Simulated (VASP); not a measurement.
## TiB2: single point with PBE

Crystal: TiB2.

```
CELL_PARAMETERS angstrom
-1.51602 -2.62583 0.00000
1.51602 -2.62583 0.00000
0.00000 0.00000 10.47026
ATOMIC_POSITIONS crystal
Ti 0.00000 0.00000 0.84661
Ti 0.00000 0.00000 0.23088
Ti 0.00000 0.00000 0.53875
B 0.66667 0.66667 0.07695
B 0.66667 0.66667 0.38482
B 0.66667 0.66667 0.69268
B 0.33333 0.33333 0.07695
B 0.33333 0.33333 0.38482
B 0.33333 0.33333 0.69268
```

```yaml
Program: VASP 6.6.1
Task: single point
Functional: PBE
Potentials_or_basis: VASP PAW PBE potentials, release 64 (Ti_sv, B)
Cutoff: 520 eV
k_mesh: 15 × 15 × 4
Occupations: gaussian, width 0.15 eV
Spin: no spin polarisation
```

- Pressure: -6.7 GPa
- Largest force: 1.749 eV/Å
- Band gap on the k mesh: zero (bands 27 and 28 overlap by 0.55 eV)

Forces on the atoms (eV/Å):
```
Ti   0.000  0.000  1.749
Ti   0.000  0.000 -0.734
Ti   0.000  0.000  0.001
B    0.000  0.000 -0.872
B    0.000  0.000  0.013
B    0.000  0.000  0.352
B    0.000  0.000 -0.872
B    0.000  0.000  0.013
B    0.000  0.000  0.352
```

Stress tensor (GPa, compression positive):
```
 -1.92   0.00   0.00
  0.00  -1.92   0.00
  0.00   0.00 -16.14
```

Levels at points of the mesh, in eV from the Fermi level:
```csv
k point,band 25,band 26,band 27,band 28,band 29,band 30
"(0.00, 0.00, 0.00)",-0.61,0.11,0.11,0.19,0.73,0.73
"(0.00, 0.00, 0.50)",-0.40,-0.10,0.06,0.06,0.72,0.72
```

Run time: 17 min on 1 thread of Oxide Virtual Turin-like Processor, with other jobs on the host, peak memory 0.3 GiB.

Caveat: the stress differs along the axes, from -16 to -2 GPa; forces of over 1 eV/Å act on the atoms, so gaps and moduli don't describe the material at rest.
